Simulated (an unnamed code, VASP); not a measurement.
## One calculation of Ge, two programs

File INCAR:

```
PREC = Accurate ; ENCUT = 500
EDIFF = 1E-6 ; ISMEAR = 0
SIGMA = 0.1 ; LREAL = F
LASPH = T ; NELM = 120
ALGO = Normal ; ISIF = 2
LWAVE = F ; LCHARG = F
GGA = PE ; NBANDS = 21
GGA_COMPAT = F
```

File KPOINTS:

```
Automatic mesh
0
Gamma
  12 12 12
```

File POSCAR:

```
Ge
1.0
    0.0000000000      2.8808467963      2.8808467963
    2.8808467963      0.0000000000      2.8808467963
    2.8808467963      2.8808467963      0.0000000000
Ge
2
Direct
    0.0000000000      0.0000000000      0.0000000000
    0.2500000000      0.2500000000      0.2500000000
```

Input for the unnamed code:

```yaml
crystal:
  lattice:
    - [0.0, 2.8808467963, 2.8808467963]
    - [2.8808467963, 0.0, 2.8808467963]
    - [2.8808467963, 2.8808467963, 0.0]
  atoms:
    - { symbol: Ge, position: [0.0, 0.0, 0.0] }
    - { symbol: Ge, position: [0.25, 0.25, 0.25] }
basis:
  ecutwfc: 600.0
kpoints:
  mp_grid: { grid: [12, 12, 12] }
  band_path:
    path:
      - [[0.0, 0.0, 0.0], [0.5, 0.0, 0.5], [0.625, 0.25, 0.625]]
      - [[0.375, 0.375, 0.75], [0.0, 0.0, 0.0], [0.5, 0.5, 0.5], [0.5, 0.25, 0.75], [0.5, 0.0, 0.5]]
    npoints: 10
hamiltonian:
  xc: pbe
  pseudopotentials: { kind: paw, paw: { folder: soft_1 } }
scf:
  occupations: { method: gaussian, width: 0.1 }
  n_extra_bands: 7
output:
  forces: true
  stress: true
  eigenvalues: true
  dos: { projected: false, de: 0.02, nscf_kmesh: { grid: [18, 18, 18] } }
```

Alike in both runs: task single point; functional PBE; k mesh 12 × 12 × 12; occupations gaussian, width 0.1 eV; no spin polarisation.

|  | VASP | unnamed code |
| --- | --- | --- |
| version | VASP 6.6.1 | unnamed code |
| potentials or method | VASP PAW PBE potentials, release 64 (Ge_d) | scalar-relativistic, plane waves, PAW |
| plane-wave cutoff (eV) | 500 | 600 |
| valence electrons in the cell | 28 | 28 |

|  | VASP | unnamed code | unnamed code less VASP |
| --- | --- | --- | --- |
| gap on the k mesh at the Fermi level (eV) | none | none | - |
| pressure (GPa) | -0.1 | 0.0 | +0.12 |

A gap of «none» marks a metal or a gap that the smearing closes.

Time and hardware:

- unnamed code: 4 s of wall time on 4 threads of an Intel Xeon 6975P-C (Granite Rapids), started by `dft run input.yaml --threads 4 --pin off --max-ram 11264MiB --backend cpu --events-out ev --progress --plain --runs-dir out`.

Each run was timed once on a shared host, so it is rough. A run may also have computed things that aren't shown. The unnamed code was a development build. These times show the scale of the cost.
